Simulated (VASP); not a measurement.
# Cu (Fm-3m) in VASP: notebook

Runs on Cu. Level: PBE. Tasks: single point.

All numbers are computed with VASP 6.6.1; they aren't measurements. Logs are shortened: lines on timing, memory, paths and dates and some standing lists are left out, and cuts for length are marked.

## Step 1: The cell of the first run

It takes space group Fm-3m (No. 225, cubic). The conventional cell has a = 3.629 Å, b = 3.629 Å, c = 3.629 Å, α = 90.00°, β = 90.00°, γ = 90.00°. Within 3.4 Å of Cu (site symmetry m-3m) lie 12 Cu at 2.57 Å.

## Step 2: Single point, PBE

File INCAR:

```
SYSTEM = Cu
PREC = Accurate
ENCUT = 600
EDIFF = 1E-6
ISMEAR = 0
SIGMA = 0.1
LREAL = .False.
LASPH = .True.
NELM = 120
ALGO = Normal
ISIF = 2
LWAVE = .False.
LCHARG = .False.
GGA = PE
NBANDS = 12
GGA_COMPAT = .False.
```

File KPOINTS:

```
regular mesh
0
Gamma
  20 20 20
  0 0 0
```

File POSCAR:

```
Cu
1.0
    0.0000000000      1.8144667993      1.8144667993
    1.8144667993      0.0000000000      1.8144667993
    1.8144667993      1.8144667993      0.0000000000
Cu
1
Direct
    0.0000000000      0.0000000000      0.0000000000
```

Potentials or basis: VASP PAW PBE potentials, release 64 (Cu).

Launch:

```sh
$ cat potpaw_PBE.64/Cu/POTCAR > POTCAR
$ mpirun -np 1 vasp_std > vasp.out
```

OUTCAR:

```text
SYSTEM = Cu
   PREC = Accurate
   ENCUT = 600
   EDIFF = 1E-6
   ISMEAR = 0
   LREAL = .False.
   LASPH = .True.
   NELM = 120
   ISIF = 2
   GGA = PE

 ion  position               nearest neighbor table
   1  0.000  0.000  0.000-

  LATTYP: Found a face centered cubic cell.
 ALAT       =     3.6289335986

  Lattice vectors:

 A1 = (   0.0000000000,   1.8144667993,   1.8144667993)
 A2 = (   1.8144667993,   0.0000000000,   1.8144667993)
 A3 = (   1.8144667993,   1.8144667993,   0.0000000000)

Analysis of symmetry for initial positions (statically):
=====================================================================
 Subroutine PRICEL returns:
 Original cell was already a primitive cell.

 Routine SETGRP: Setting up the symmetry group for a
 face centered cubic supercell.

 Subroutine GETGRP returns: Found 48 space group operations
 (whereof 48 operations were pure point group operations)
 out of a pool of 48 trial point group operations.

The static configuration has the point symmetry O_h .

Analysis of symmetry for dynamics (positions and initial velocities):
=====================================================================
 Subroutine PRICEL returns:
 Original cell was already a primitive cell.

 Routine SETGRP: Setting up the symmetry group for a
 face centered cubic supercell.

 Subroutine GETGRP returns: Found 48 space group operations
 (whereof 48 operations were pure point group operations)
 out of a pool of 48 trial point group operations.

The dynamic configuration has the point symmetry O_h .

 Subroutine INISYM returns: Found 48 space group operations
 (whereof 48 operations are pure point group operations),
 and found     1 'primitive' translations

----------------------------------------------------------------------------------------

                                     Primitive cell

  volume of cell :      11.9475

  direct lattice vectors                    reciprocal lattice vectors
     0.000000000  1.814466799  1.814466799    -0.275563047  0.275563047  0.275563047
     1.814466799  0.000000000  1.814466799     0.275563047 -0.275563047  0.275563047
     1.814466799  1.814466799  0.000000000     0.275563047  0.275563047 -0.275563047

  length of vectors
     2.566043556  2.566043556  2.566043556     0.477289198  0.477289198  0.477289198

  position of ions in fractional coordinates (direct lattice)
     0.000000000  0.000000000  0.000000000

  ion indices of the primitive-cell ions
   primitive index   ion index
                 1           1

----------------------------------------------------------------------------------------

 KPOINTS: regular mesh

Automatic generation of k-mesh.
 Grid dimensions read from file:
 generate k-points for:   20   20   20

 Generating k-lattice:

  Cartesian coordinates                     Fractional coordinates (reciprocal lattice)
    -0.013778152  0.013778152  0.013778152     0.050000000  0.000000000  0.000000000
     0.013778152 -0.013778152  0.013778152     0.000000000  0.050000000  0.000000000
     0.013778152  0.013778152 -0.013778152     0.000000000  0.000000000  0.050000000

  Length of vectors
     0.023864460  0.023864460  0.023864460

  Shift w.r.t. Gamma in fractional coordinates (k-lattice)
     0.000000000  0.000000000  0.000000000

 Subroutine IBZKPT returns following result:
 ===========================================

 Found    256 irreducible k-points:

 Following reciprocal coordinates:
            Coordinates               Weight
  0.000000  0.000000  0.000000      1.000000
  0.050000  0.000000  0.000000      8.000000
  0.100000  0.000000  0.000000      8.000000
  0.150000  0.000000  0.000000      8.000000
  0.200000  0.000000  0.000000      8.000000
  0.250000  0.000000  0.000000      8.000000
[... 16 lines left out ...]
 -0.400000  0.050000  0.000000     24.000000
 -0.350000  0.050000  0.000000     24.000000
 [... further k-points ...]
   k-points           NKPTS =    256   k-points in BZ     NKDIM =    256   number of bands    NBANDS=     12
   number of dos      NEDOS =    301   number of ions     NIONS =      1
   total plane-waves  NPLWV =  13824
   dimension x,y,z NGX =    24 NGY =   24 NGZ =   24
   dimension x,y,z NGXF=    48 NGYF=   48 NGZF=   48
   ions per type =               1
   NGX,Y,Z   is equivalent  to a cutoff of  15.55, 15.55, 15.55 a.u.
   NGXF,Y,Z  is equivalent  to a cutoff of  31.10, 31.10, 31.10 a.u.
 SYSTEM =  Cu
   PREC   = accura    normal or accurate (medium, high low for compatibility)
   ISTART =      0    job   : 0-new  1-cont  2-samecut
   ICHARG =      2    charge: 1-file 2-atom 10-const
   ISPIN  =      1    spin polarized calculation?
   LNONCOLLINEAR =      F non collinear calculations
   LSORBIT =      F    spin-orbit coupling
   LASPH  =      T    aspherical Exc in radial PAW
   ENCUT  =  600.0 eV  44.10 Ry    6.64 a.u.   5.13  5.13  5.13*2*pi/ulx,y,z
   NELM   =    120;   NELMIN=  2; NELMDL= -5     # of ELM steps
   EDIFF  = 0.1E-05   stopping-criterion for ELM
   LREAL  =      F    real-space projection
   EDIFFG = 0.1E-04   stopping-criterion for IOM
   NSW    =      0    number of steps for IOM
   IBRION =     -1    ionic relax: 0-MD 1-quasi-New 2-CG
   NFREE  =      0    steps in history (QN), initial steepest desc. (CG)
   ISIF   =      2    stress and relaxation
   ISYM   =      2    0-nonsym 1-usesym 2-fastsym
   POTIM  = 0.5000    time-step for ionic-motion
   TEBEG  =    0.0;   TEEND  =   0.0 temperature during run
   PSTRESS=    0.0 pullay stress
   NELECT =      11.0000    total number of electrons
   NUPDOWN=      -1.0000    fix difference up-down
   EMIN   =  10.00;   EMAX   =-10.00  energy-range for DOS
   EFERMI =   0.00;   METHOD = LEGACY
   ISMEAR =     0;   SIGMA  =   0.10  broadening in eV -4-tet -1-fermi 0-gaus
   EFERMI_NEDOS =   21; number of points for ismear=-14 and -15
   IALGO  =     38    algorithm
   IMIX   =      4    mixing-type and parameters
     AMIX     =   0.40;   BMIX     =  1.00
     AMIX_MAG =   1.60;   BMIX_MAG =  1.00
  volume/ion in A,a.u.               =      11.95        80.63
  Fermi-wavevector in a.u.,A,eV,Ry     =   1.592624  3.009624 34.510532  2.536453
  Thomas-Fermi vector in A             =   2.690981
   LORBIT       =      0    0 simple, 1 ext, 2 COOP (PROOUT), +10 PAW based schemes
   GGA     = PE    functional components
   LHFCALC =     F    Hartree Fock is set to
   AEXX    =    0.0000 exact exchange contribution
   IVDW    =     0    specifies the selected vdW correction
   LEPSILON=     F    determine dielectric tensor
   LRPA    =     F    only Hartree local field effects (RPA)
 non-spin polarized calculation
 Gauss-broadening in eV      SIGMA  =   0.10
  energy-cutoff  :      600.00
  volume of cell :       11.95
 maximum number of plane-waves:       415
 NGX is ok and might be reduce to    24

 number of electron      10.9999998 magnetization

 Free energy of the ion-electron system (eV)
  ---------------------------------------------------
  ext. energy  EPLUGINS =         0.00000000
  ---------------------------------------------------
  free energy    TOTEN  =        -3.72940301 eV

  energy without entropy =       -3.72807059  energy(sigma->0) =       -3.72873680

 E-fermi :   7.4168     XC(G=0): -12.6589

 val. band max:        7.3982448696   @ k =   0.5000   0.2500   0.1000
 cond. band min:       7.4640540066   @ k =   0.5000   0.3500   0.1500
 fundamental gap:      0.0658091369
 Fermi energy:         7.4167937085

 k-point     1 :       0.0000    0.0000    0.0000
  band No.  band energies     occupation
      1      -1.8203      2.00000
      2       4.4529      2.00000
      3       4.4529      2.00000
      4       4.4529      2.00000
      5       5.2604      2.00000
      6       5.2604      2.00000
      7      29.9446      0.00000
      8      32.4999      0.00000
      9      32.4999      0.00000
     10      32.4999      0.00000
     11      34.9831      0.00000
     12      34.9831      0.00000

 k-point     2 :       0.0500    0.0000    0.0000
  band No.  band energies     occupation
      1      -1.7299      2.00000
      2       4.4338      2.00000
      3       4.4701      2.00000
      4       4.4701      2.00000
      5       5.2535      2.00000
      6       5.2535      2.00000
      7      29.4381      0.00000
      8      31.2875      0.00000
      9      32.1945      0.00000
     10      32.1945      0.00000
     11      35.4183      0.00000
     12      35.4183      0.00000

 k-point     3 :       0.1000    0.0000    0.0000
  band No.  band energies     occupation
      1      -1.4609      2.00000
      2       4.3809      2.00000
      3       4.5160      2.00000
      4       4.5160      2.00000
      5       5.2381      2.00000
      6       5.2381      2.00000
      7      27.3937      0.00000
      8      30.6628      0.00000
      9      31.6034      0.00000
     10      31.6034      0.00000
     11      36.3693      0.00000
     12      36.3693      0.00000
[... 286 lines left out ...]
 k-point    23 :      -0.4000    0.0500    0.0000
  band No.  band energies     occupation
      1       2.3192      2.00000
      2       4.4294      2.00000
      3       4.4748      2.00000
      4       5.1731      2.00000
      5       5.6972      2.00000
      6       6.1642      2.00000
      7      12.8150      0.00000
      8      27.1705      0.00000
      9      29.0958      0.00000
     10      29.7060      0.00000
     11      32.6574      0.00000
     12      34.0276      0.00000

 k-point    24 :      -0.3500    0.0500    0.0000
  band No.  band energies     occupation
      1       1.9700      2.00000
      2       4.4790      2.00000
      3       4.5180      2.00000
      4       4.6539      2.00000
      5       5.5706      2.00000
      6       5.8495      2.00000
      7      14.6567      0.00000
      8      27.1041      0.00000
      9      29.5006      0.00000
     10      30.4143      0.00000
     11      32.7440      0.00000
     12      34.4662      0.00000

 [... further k-points ...]

------------------------ aborting loop because EDIFF is reached ----------------------------------------

  FORCE on cell =-STRESS in cart. coord.  units (eV):
  Direction    XX          YY          ZZ          XY          YZ          ZX
  --------------------------------------------------------------------------------------
  -------------------------------------------------------------------------------------
  Total        0.0548117      0.0548117      0.0548117      0.0000000      0.0000000      0.0000000
  in kB        7.3503247      7.3503247      7.3503247      0.0000000      0.0000000      0.0000000
  external PRESSURE =       7.3503247 kB  Pullay stress =       0.0000000 kB

 VOLUME and BASIS-vectors are now :
 -----------------------------------------------------------------------------
  energy-cutoff  :      600.00
  volume of cell :       11.95
      direct lattice vectors                 reciprocal lattice vectors
     0.000000000  1.814466799  1.814466799    -0.275563047  0.275563047  0.275563047
     1.814466799  0.000000000  1.814466799     0.275563047 -0.275563047  0.275563047
     1.814466799  1.814466799  0.000000000     0.275563047  0.275563047 -0.275563047

 POSITION                                       TOTAL-FORCE (eV/Angst)
 -----------------------------------------------------------------------------------
      0.00000      0.00000      0.00000        -0.000000      0.000000      0.000000
 -----------------------------------------------------------------------------------
    total drift:                               -0.000000      0.000000      0.000000

  FREE ENERGIE OF THE ION-ELECTRON SYSTEM (eV)
  ---------------------------------------------------
  free  energy   TOTEN  =        -3.7294030083 eV

  energy  without entropy=       -3.7280705896  energy(sigma->0) =       -3.72873680
```

Run time: 44 s. Hardware: 1 thread of Intel Xeon (Emerald Rapids), shared host; peak memory 0.17 GiB.

Results:

- Free energy: -3.7294 eV
- Pressure: 0.7 GPa
- Band gap on the k mesh: zero (an odd number of electrons rules out a gap without spin polarisation)

Levels at points of the mesh, in eV from the Fermi level:
| k point | band 2 | band 3 | band 4 | band 5 | band 6 | band 7 | band 8 | band 9 | band 10 | band 11 |
| --- | --- | --- | --- | --- | --- | --- | --- | --- | --- | --- |
| (0.00, 0.00, 0.00) | -2.96 | -2.96 | -2.96 | -2.16 | -2.16 | 22.53 | 25.08 | 25.08 | 25.08 | 27.57 |
| (0.50, 0.00, 0.00) | -3.00 | -3.00 | -1.60 | -1.60 | -0.94 | 3.73 | 21.03 | 21.92 | 21.92 | 24.94 |
| (0.50, 0.50, 0.00) | -4.33 | -1.62 | -1.46 | -1.46 | 1.53 | 7.06 | 13.02 | 13.02 | 17.48 | 20.10 |

(Continued in part 2 of 2.)

The gap in the log of VASP goes by the Fermi energy; the results here count the filled bands.